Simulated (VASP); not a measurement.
Write the native input for VASP 6.6.1 that does the following.

```
Task                   : single point
Functional             : LDA
Potentials or basis    : VASP PAW LDA potentials, release 64 (K_sv)
Cutoff                 : 500 eV
k mesh                 : 5 × 5 × 5
Occupations            : fermi-dirac, width 0.1 eV
Spin                   : no spin polarisation
Dipole correction      : no
Further INCAR settings : ALGO = Normal; EDIFF = 1e-06; NBANDS = 10
```

The structure of K lies in POSCAR:

```
K
1.0
    0.0000000000      1.8661836069      1.8661836069
    1.8661836069      0.0000000000      1.8661836069
    1.8661836069      1.8661836069      0.0000000000
K
1
Direct
    0.0000000000      0.0000000000      0.0000000000
```

This isn't the form of K at room conditions, which is bcc.

One way to write it, as run:

INCAR

```
SYSTEM = K
PREC = Accurate ; ENCUT = 500
EDIFF = 1E-6 ; ISMEAR = -1
SIGMA = 0.1 ; LREAL = .False.
LASPH = .True. ; NELM = 120
ALGO = Normal ; ISIF = 2
LWAVE = .False. ; LCHARG = .True.
GGA = CA ; LELF = .True.
LVHAR = .True. ; NBANDS = 10
GGA_COMPAT = .False.
```

KPOINTS

```
regular mesh
0
Gamma
  5 5 5
  0 0 0
```

Potentials or basis: VASP PAW LDA potentials, release 64 (K_sv).

The run is started by

```bash
$ cat potpaw_LDA.64/K_sv/POTCAR > POTCAR
$ mpirun -np 1 vasp_std > vasp.out
```

It gave:

| Item | Value |
| --- | --- |
| Pressure | 63.9 GPa |
| Band gap on the k mesh | zero (an odd number of electrons rules out a gap without spin polarisation) |

Caveat: the k points lie up to 0.58 Å⁻¹ apart, too coarse for converged energies and pressures of a metal.

It used 4.5 s of CPU time on 1 thread of AMD EPYC 7R13 Processor (Zen 3), on a shared host.
